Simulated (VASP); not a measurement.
Here is a VASP 6.6.1 calculation.

File INCAR:

```
SYSTEM = Si2Ni
PREC     = Accurate       ! precision mode
ENCUT    = 600            ! plane-wave cutoff, eV
EDIFF    = 1E-6           ! SCF threshold, eV
ISMEAR   = 0              ! smearing method
SIGMA    = 0.1            ! smearing width, eV
LREAL    = .FALSE.        ! projectors in reciprocal space
LASPH    = .TRUE.         ! aspherical terms in the spheres
NELM     = 120            ! most SCF steps
ALGO     = Normal         ! electronic algorithm
ISIF     = 2              ! what is computed and relaxed
LWAVE    = .FALSE.        ! write WAVECAR
LCHARG   = .TRUE.         ! write CHGCAR
GGA      = PE             ! functional
LELF     = .TRUE.         ! ELF
LVHAR    = .TRUE.       
NBANDS   = 16             ! bands
GGA_COMPAT= .FALSE.
```

Contents of KPOINTS:

```
regular mesh
0
G
  14 14 14
  0 0 0
```

The input POSCAR:

```
Si2Ni
1.0
    0.0000000000      2.7234253306      2.7234253306
    2.7234253306      0.0000000000      2.7234253306
    2.7234253306      2.7234253306      0.0000000000
Si Ni
2 1
Direct
    0.2500000000      0.2500000000      0.2500000000
    0.7500000000      0.7500000000      0.7500000000
    0.0000000000      0.0000000000      0.0000000000
```

Potentials or basis: VASP PAW PBE potentials, release 64 (Si, Ni).

Command:

```console
$ cat potpaw_PBE.64/Si/POTCAR potpaw_PBE.64/Ni/POTCAR > POTCAR
$ mpirun -np 1 vasp_std > vasp.out
```

Problem. What does it give for the pressure?

Solution. -0.2 GPa.

Problem. Estimate the band gap on the k mesh.

Solution. Zero (bands 9 and 10 overlap by 2.14 eV).

Spin polarisation is off, so any magnetic state and its effect on volume and gap are missing.

Run time: the PBE single point behind this (3 atoms in its input) took 52 s (wall time) on one MPI rank of Intel Xeon (Emerald Rapids). The host was shared with other jobs.
